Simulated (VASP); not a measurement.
A run of VASP 6.6.1 is set up as follows.

The input INCAR:

```
PREC = Accurate
ENCUT = 520
EDIFF = 1E-7
ISMEAR = 0
SIGMA = 0.1
LREAL = F
LASPH = T
NELM = 80
ALGO = Fast
ISIF = 2
LWAVE = F
LCHARG = T
GGA = PE
LELF = T
LVHAR = T
NBANDS = 18
```

KPOINTS

```
Automatic mesh
0
Gamma
  12 12 8
```

File POSCAR:

```
CrSiS
1.0
    2.8813400463      0.0000000000      0.0000000000
    0.0000000000      2.8813400463      0.0000000000
    0.0000000000      0.0000000000      4.9480567170
Cr Si S
1 1 1
Direct
    0.5000000000      0.5000000000      0.2803891439
    0.0000000000      0.0000000000      0.9923516216
    0.0000000000      0.0000000000      0.5335227645
```

Potentials or basis: VASP PAW PBE potentials, release 64 (Cr_pv, Si, S).

Run with:

```bash
$ cat potpaw_PBE.64/Cr_pv/POTCAR potpaw_PBE.64/Si/POTCAR potpaw_PBE.64/S/POTCAR > POTCAR
$ mpirun -np 1 vasp_std > vasp.out
```

Problem. What does it give for the largest force?

Solution. 0.009 eV/Å.

Problem. Predict the pressure.

Solution. -0.2 GPa.

Problem. Predict the band gap on the k mesh.

Solution. Zero (bands 11 and 12 overlap by 0.48 eV).

Forces on the atoms (eV/Å):
```
Cr   0.000  0.000 -0.007
Si   0.000  0.000 -0.002
S    0.000  0.000  0.009
```

Caveat: the run has no spin polarisation. Spin polarisation is off, so any magnetic state and its effect on volume and gap are missing.

Timing: the PBE single point behind this (3 atoms in its input) took 3.6 min of wall time on one MPI rank of virtual AMD Turin. The host was shared with other jobs.
